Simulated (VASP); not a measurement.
# KYbS2 (P1) in VASP: single point with PBE+U

Aim: the single point of KYbS2 with PBE+U.

All numbers are computed with VASP 6.6.1; they aren't measurements. Logs are shortened: lines on timing, memory, paths and dates and some standing lists are left out, and cuts for length are marked.

## Step 1: The cell of the first run

The typed cell holds 4 atoms: a = 3.965 Å, b = 3.928 Å, c = 7.627 Å, α = 105.76°, β = 90.73°, γ = 120.78°.

## Step 2: Single point, PBE+U

Contents of INCAR:

```
PREC = Accurate
ENCUT = 520
EDIFF = 1E-6
ISMEAR = 1
SIGMA = 0.013
LREAL = False
LASPH = True
NELM = 150
ALGO = Normal
ISIF = 2
LWAVE = False
LCHARG = True
LMAXMIX = 6
LDAU = True
LDAUTYPE = 2
LDAUL = 3 -1 -1
LDAUU = 3.28 0 0
LDAUJ = 0 0 0
LDAUPRINT = 1
GGA = PE
LELF = True
LVHAR = True
NBANDS = 30
```

Contents of KPOINTS:

```
Automatic mesh
0
Gamma
  5 6 3
  0.5 0 0.5
```

Contents of POSCAR:

```
KYbS2
1.0
    3.9645060000     -0.0165460000     -0.0320740000
   -1.9965820000      3.3831020000     -0.0354520000
   -0.0486260000     -2.3577250000      7.2537740000
Yb K S
1 1 2
Direct
    0.5119490000      0.0150990000      0.5023190000
    0.9585720000      0.9882530000      0.0066220000
    0.2519460000      0.4533520000      0.7065770000
    0.7190650000      0.5220170000      0.3112650000
```

Potentials or basis: VASP PAW PBE potentials, release 64 (Yb, K_sv, S).

Command:

```console
cat potpaw_PBE.64/Yb/POTCAR potpaw_PBE.64/K_sv/POTCAR potpaw_PBE.64/S/POTCAR > POTCAR
mpirun -np 1 vasp_std > vasp.out
```

OUTCAR:

```text
PREC = Accurate
   ENCUT = 520
   EDIFF = 1E-6
   ISMEAR = 1
   LREAL = False
   LASPH = True
   NELM = 150
   ISIF = 2
   GGA = PE

 ion  position               nearest neighbor table
   1  0.512  0.015  0.502-   4 2.58   4 2.59   3 2.62   3 2.69   4 2.81   3 2.82
   2  0.959  0.988  0.007-   3 2.95   4 3.10   3 3.18   4 3.19   4 3.20
   3  0.252  0.453  0.707-   1 2.62   1 2.69   1 2.82   2 2.95   2 3.18
   4  0.719  0.522  0.311-   1 2.58   1 2.59   1 2.81   2 3.10   2 3.19   2 3.20

  LATTYP: Found a triclinic cell.
 ALAT       =     3.9646702682
 B/A-ratio  =     0.9908724688
 C/A-ratio  =     1.8932817206
 COS(alpha) =     0.0228507082
 COS(beta)  =     0.2473771693
 COS(gamma) =     0.5117322825

  Lattice vectors:

 A1 = (  -3.9645060000,   0.0165460000,   0.0320740000)
 A2 = (  -1.9965820000,   3.3831020000,  -0.0354520000)
 A3 = (  -1.9192980000,  -1.0088310000,  -7.1862480000)

Analysis of symmetry for initial positions (statically):
=====================================================================
 Subroutine PRICEL returns:
 Original cell was already a primitive cell.

 Routine SETGRP: Setting up the symmetry group for a
 triclinic supercell.

 Subroutine GETGRP returns: Found  1 space group operations
 (whereof  1 operations were pure point group operations)
 out of a pool of  2 trial point group operations.

The static configuration has the point symmetry C_1 .

Analysis of symmetry for dynamics (positions and initial velocities):
=====================================================================
 Subroutine PRICEL returns:
 Original cell was already a primitive cell.

 Routine SETGRP: Setting up the symmetry group for a
 triclinic supercell.

 Subroutine GETGRP returns: Found  1 space group operations
 (whereof  1 operations were pure point group operations)
 out of a pool of  2 trial point group operations.

The dynamic configuration has the point symmetry C_1 .

 Subroutine INISYM returns: Found  1 space group operations
 (whereof  1 operations are pure point group operations),
 and found     1 'primitive' translations

----------------------------------------------------------------------------------------

                                     Primitive cell

  volume of cell :      96.5627

  direct lattice vectors                    reciprocal lattice vectors
     3.964506000 -0.016546000 -0.032074000     0.253272450  0.150000763  0.050453209
    -1.996582000  3.383102000 -0.035452000     0.002026068  0.297796886  0.096807770
    -0.048626000 -2.357725000  7.253774000     0.001129797  0.002118707  0.138555497

  length of vectors
     3.964670268  3.928482617  7.627481164     0.298651451  0.313143473  0.138576301

  position of ions in fractional coordinates (direct lattice)
     0.511949000  0.015099000  0.502319000
     0.958572000  0.988253000  0.006622000
     0.251946000  0.453352000  0.706577000
     0.719065000  0.522017000  0.311265000

  ion indices of the primitive-cell ions
   primitive index   ion index
                 1           1
                 2           2
                 3           3
                 4           4

----------------------------------------------------------------------------------------

 KPOINTS: Automatic mesh

Automatic generation of k-mesh.
 Grid dimensions read from file:
 generate k-points for:    5    6    3

 Generating k-lattice:

  Cartesian coordinates                     Fractional coordinates (reciprocal lattice)
     0.050654490  0.030000153  0.010090642     0.200000000  0.000000000 -0.000000000
     0.000337678  0.049632814  0.016134628    -0.000000000  0.166666667  0.000000000
     0.000376599  0.000706236  0.046185166     0.000000000  0.000000000  0.333333333

  Length of vectors
     0.059730290  0.052190579  0.046192100

  Shift w.r.t. Gamma in fractional coordinates (k-lattice)
[... 38 lines left out ...]
   dimension x,y,z NGXF=    60 NGYF=   60 NGZF=  120
   ions per type =               1   1   2
   NGX,Y,Z   is equivalent  to a cutoff of  12.58, 12.70, 13.08 a.u.
   NGXF,Y,Z  is equivalent  to a cutoff of  25.16, 25.39, 26.15 a.u.
 SYSTEM =  unknown system
   PREC   = accura    normal or accurate (medium, high low for compatibility)
   ISTART =      0    job   : 0-new  1-cont  2-samecut
   ICHARG =      2    charge: 1-file 2-atom 10-const
   ISPIN  =      1    spin polarized calculation?
   LNONCOLLINEAR =      F non collinear calculations
   LSORBIT =      F    spin-orbit coupling
   LASPH  =      T    aspherical Exc in radial PAW
   ENCUT  =  520.0 eV  38.22 Ry    6.18 a.u.   7.37  7.30 14.18*2*pi/ulx,y,z
   NELM   =    150;   NELMIN=  2; NELMDL= -5     # of ELM steps
   EDIFF  = 0.1E-05   stopping-criterion for ELM
   LREAL  =      F    real-space projection
[... 7 lines left out ...]
   TEBEG  =    0.0;   TEEND  =   0.0 temperature during run
   PSTRESS=    0.0 pullay stress
   NELECT =      45.0000    total number of electrons
   NUPDOWN=      -1.0000    fix difference up-down
   EMIN   =  10.00;   EMAX   =-10.00  energy-range for DOS
   EFERMI =   0.00;   METHOD = LEGACY
   ISMEAR =     1;   SIGMA  =   0.01  broadening in eV -4-tet -1-fermi 0-gaus
   EFERMI_NEDOS =   21; number of points for ismear=-14 and -15
   IALGO  =     38    algorithm
   IMIX   =      4    mixing-type and parameters
     AMIX     =   0.40;   BMIX     =  1.00
     AMIX_MAG =   1.60;   BMIX_MAG =  1.00
  volume/ion in A,a.u.               =      24.14       162.91
  Fermi-wavevector in a.u.,A,eV,Ry     =   1.269236  2.398509 21.918458  1.610961
  Thomas-Fermi vector in A             =   2.402289
   LORBIT       =      0    0 simple, 1 ext, 2 COOP (PROOUT), +10 PAW based schemes
 LDA+U is selected, type is set to LDAUTYPE =  2
   angular momentum for each species LDAUL =     3   -1   -1
   U (eV)           for each species LDAUU =   3.3  0.0  0.0
   J (eV)           for each species LDAUJ =   0.0  0.0  0.0
   GGA     = PE    functional components
   LHFCALC =     F    Hartree Fock is set to
   AEXX    =    0.0000 exact exchange contribution
   IVDW    =     0    specifies the selected vdW correction
   LEPSILON=     F    determine dielectric tensor
   LRPA    =     F    only Hartree local field effects (RPA)
 non-spin polarized calculation
 Methfessel and Paxton  Order N= 1 SIGMA  =   0.01
  energy-cutoff  :      520.00
  volume of cell :       96.56
 maximum number of plane-waves:      2620
 NGX is ok and might be reduce to    30
   NGX = 15   NGY = 15   NGZ = 29

atom =   1  type =  1  l = 3

 onsite density matrix

spin component  1

  0.9171  0.0234 -0.0034  0.0736  0.0131 -0.0042  0.0007
  0.0234  0.9588 -0.0012 -0.0236 -0.0119 -0.0095 -0.0030
 -0.0034 -0.0012  0.9899  0.0033 -0.0008 -0.0086 -0.0006
  0.0736 -0.0236  0.0033  0.9211 -0.0131  0.0039 -0.0008
  0.0131 -0.0119 -0.0008 -0.0131  0.9893 -0.0014 -0.0007
 -0.0042 -0.0095 -0.0086  0.0039 -0.0014  0.9656 -0.0032
  0.0007 -0.0030 -0.0006 -0.0008 -0.0007 -0.0032  0.9945

spin component  2

  0.9171  0.0234 -0.0034  0.0736  0.0131 -0.0042  0.0007
  0.0234  0.9588 -0.0012 -0.0236 -0.0119 -0.0095 -0.0030
 -0.0034 -0.0012  0.9899  0.0033 -0.0008 -0.0086 -0.0006
  0.0736 -0.0236  0.0033  0.9211 -0.0131  0.0039 -0.0008
  0.0131 -0.0119 -0.0008 -0.0131  0.9893 -0.0014 -0.0007
 -0.0042 -0.0095 -0.0086  0.0039 -0.0014  0.9656 -0.0032
  0.0007 -0.0030 -0.0006 -0.0008 -0.0007 -0.0032  0.9945

 occupancies and eigenvectors

  o =  0.8334  v = -0.6833  0.2637 -0.0272  0.6667  0.1334 -0.0224  0.0112  0.0000  0.0000  0.0000  0.0000  0.0000  0.0000  0.0000      0.0000  0.0000  0.0000  0.0000  0.0000  0.0000  0.0000  0.0000  0.0000  0.0000  0.0000  0.0000  0.0000  0.0000
  o =  0.8334  v =  0.0000  0.0000  0.0000  0.0000  0.0000  0.0000  0.0000 -0.6833  0.2637 -0.0272  0.6667  0.1334 -0.0224  0.0112      0.0000  0.0000  0.0000  0.0000  0.0000  0.0000  0.0000  0.0000  0.0000  0.0000  0.0000  0.0000  0.0000  0.0000
  o =  0.9529  v =  0.1301  0.6122  0.2137 -0.1074  0.1493  0.7203  0.0997  0.0000  0.0000  0.0000  0.0000  0.0000  0.0000  0.0000      0.0000  0.0000  0.0000  0.0000  0.0000  0.0000  0.0000  0.0000  0.0000  0.0000  0.0000  0.0000  0.0000  0.0000
  o =  0.9529  v =  0.0000  0.0000  0.0000  0.0000  0.0000  0.0000  0.0000  0.1301  0.6122  0.2137 -0.1074  0.1493  0.7203  0.0997      0.0000  0.0000  0.0000  0.0000  0.0000  0.0000  0.0000  0.0000  0.0000  0.0000  0.0000  0.0000  0.0000  0.0000
  o =  0.9758  v =  0.1861  0.6889 -0.2214 -0.1510  0.1984 -0.6160 -0.0075  0.0000  0.0000  0.0000  0.0000  0.0000  0.0000  0.0000      0.0000  0.0000  0.0000  0.0000  0.0000  0.0000  0.0000  0.0000  0.0000  0.0000  0.0000  0.0000  0.0000  0.0000
  o =  0.9758  v =  0.0000  0.0000  0.0000  0.0000  0.0000  0.0000  0.0000  0.1861  0.6889 -0.2214 -0.1510  0.1984 -0.6160 -0.0075      0.0000  0.0000  0.0000  0.0000  0.0000  0.0000  0.0000  0.0000  0.0000  0.0000  0.0000  0.0000  0.0000  0.0000
  o =  0.9921  v =  0.0000  0.0000  0.0000  0.0000  0.0000  0.0000  0.0000 -0.0042  0.1054 -0.8197  0.0256 -0.4934  0.2447  0.1137      0.0000  0.0000  0.0000  0.0000  0.0000  0.0000  0.0000  0.0000  0.0000  0.0000  0.0000  0.0000  0.0000  0.0000
  o =  0.9921  v = -0.0042  0.1054 -0.8197  0.0256 -0.4934  0.2447  0.1137  0.0000  0.0000  0.0000  0.0000  0.0000  0.0000  0.0000      0.0000  0.0000  0.0000  0.0000  0.0000  0.0000  0.0000  0.0000  0.0000  0.0000  0.0000  0.0000  0.0000  0.0000
  o =  0.9928  v = -0.6939  0.0407  0.0134 -0.7170 -0.0502 -0.0093 -0.0031  0.0000  0.0000  0.0000  0.0000  0.0000  0.0000  0.0000      0.0000  0.0000  0.0000  0.0000  0.0000  0.0000  0.0000  0.0000  0.0000  0.0000  0.0000  0.0000  0.0000  0.0000
  o =  0.9928  v =  0.0000  0.0000  0.0000  0.0000  0.0000  0.0000  0.0000 -0.6939  0.0407  0.0134 -0.7170 -0.0502 -0.0093 -0.0031      0.0000  0.0000  0.0000  0.0000  0.0000  0.0000  0.0000  0.0000  0.0000  0.0000  0.0000  0.0000  0.0000  0.0000
  o =  0.9944  v =  0.0024  0.2531  0.4748  0.0807 -0.8211 -0.1708 -0.0251  0.0000  0.0000  0.0000  0.0000  0.0000  0.0000  0.0000      0.0000  0.0000  0.0000  0.0000  0.0000  0.0000  0.0000  0.0000  0.0000  0.0000  0.0000  0.0000  0.0000  0.0000
  o =  0.9944  v =  0.0000  0.0000  0.0000  0.0000  0.0000  0.0000  0.0000  0.0024  0.2531  0.4748  0.0807 -0.8211 -0.1708 -0.0251      0.0000  0.0000  0.0000  0.0000  0.0000  0.0000  0.0000  0.0000  0.0000  0.0000  0.0000  0.0000  0.0000  0.0000
  o =  0.9950  v =  0.0056  0.0651 -0.0835  0.0010 -0.0207  0.1097 -0.9881  0.0000  0.0000  0.0000  0.0000  0.0000  0.0000  0.0000      0.0000  0.0000  0.0000  0.0000  0.0000  0.0000  0.0000  0.0000  0.0000  0.0000  0.0000  0.0000  0.0000  0.0000
  o =  0.9950  v =  0.0000  0.0000  0.0000  0.0000  0.0000  0.0000  0.0000  0.0056  0.0651 -0.0835  0.0010 -0.0207  0.1097 -0.9881      0.0000  0.0000  0.0000  0.0000  0.0000  0.0000  0.0000  0.0000  0.0000  0.0000  0.0000  0.0000  0.0000  0.0000

 number of electron      45.0000002 magnetization

 Free energy of the ion-electron system (eV)
  ---------------------------------------------------
  ext. energy  EPLUGINS =         0.00000000
  ---------------------------------------------------
  free energy    TOTEN  =       -18.11279299 eV

  energy without entropy =      -18.11268066  energy(sigma->0) =      -18.11275555

 E-fermi :   1.7160     XC(G=0):  -9.3415

 val. band max:        1.7129879407   @ k =   0.1000   0.0000   0.5000
 cond. band min:       1.7229497713   @ k =   0.3000   0.0000   0.5000
 fundamental gap:      0.0099618306
 Fermi energy:         1.7159697619

 k-point     1 :       0.1000    0.0000    0.1667
  band No.  band energies     occupation
      1     -48.3164      2.00000
      2     -27.3753      2.00000
      3     -20.6741      2.00000
      4     -20.5748      2.00000
      5     -20.5079      2.00000
      6     -11.1247      2.00000
[... 781 lines left out ...]
     29       9.1863      0.00000
     30       9.8392      0.00000

 [... further k-points ...]

------------------------ aborting loop because EDIFF is reached ----------------------------------------

  FORCE on cell =-STRESS in cart. coord.  units (eV):
  Direction    XX          YY          ZZ          XY          YZ          ZX
  --------------------------------------------------------------------------------------
  -------------------------------------------------------------------------------------
  Total        2.7711667      2.8543630      2.3564050     -0.3356993      0.6094636     -0.5459379
  in kB       45.9794575     47.3598574     39.0976926     -5.5699549     10.1122765     -9.0582530
  external PRESSURE =      44.1456692 kB  Pullay stress =       0.0000000 kB

 VOLUME and BASIS-vectors are now :
 -----------------------------------------------------------------------------
  energy-cutoff  :      520.00
  volume of cell :       96.56
      direct lattice vectors                 reciprocal lattice vectors
     3.964506000 -0.016546000 -0.032074000     0.253272450  0.150000763  0.050453209
    -1.996582000  3.383102000 -0.035452000     0.002026068  0.297796886  0.096807770
    -0.048626000 -2.357725000  7.253774000     0.001129797  0.002118707  0.138555497

 POSITION                                       TOTAL-FORCE (eV/Angst)
 -----------------------------------------------------------------------------------
      1.97505     -1.14172      3.62675        -0.315177     -0.653789      0.515945
      1.82681      3.31189     -0.01775         0.199890      0.063250      0.087287
      0.05933     -0.13635      5.10120        -0.531104      0.329155      0.143020
      1.79335      1.02026      2.21628         0.646391      0.261384     -0.746251
 -----------------------------------------------------------------------------------
    total drift:                                0.000003      0.001273      0.000006

  FREE ENERGIE OF THE ION-ELECTRON SYSTEM (eV)
  ---------------------------------------------------
  free  energy   TOTEN  =       -18.1127929879 eV

  energy  without entropy=      -18.1126806643  energy(sigma->0) =      -18.11275555
```

It took 5.2 min on 1 thread of Intel Xeon Platinum 8488C (Sapphire Rapids), shared host; peak memory 0.31 GiB.

What came out:

```
Free energy            : -18.1128 eV
Pressure               : 4.4 GPa
Largest force          : 1.021 eV/Å
Band gap on the k mesh : zero (an odd number of electrons rules out a gap without spin polarisation)
```

Forces on the atoms (eV/Å):
```
Yb  -0.315 -0.654  0.516
K    0.200  0.063  0.087
S   -0.531  0.329  0.143
S    0.646  0.261 -0.746
```

Eigenvalues of the final occupation matrices:
```tsv
site	spin	trace	eigenvalues
site 1 f	1	6.74	0.83 0.95 0.98 0.99 0.99 0.99 0.99
site 1 f	2	6.74	0.83 0.95 0.98 0.99 0.99 0.99 0.99
```

Caveat: the cell stands under pressure; spin-orbit coupling is left out, which moves the levels of the heavy elements; U without spin polarisation on a metal has little footing; forces of over 1 eV/Å act on the atoms, so gaps and moduli don't describe the material at rest. Spin polarisation is off, so any magnetic state and its effect on volume and gap are missing.
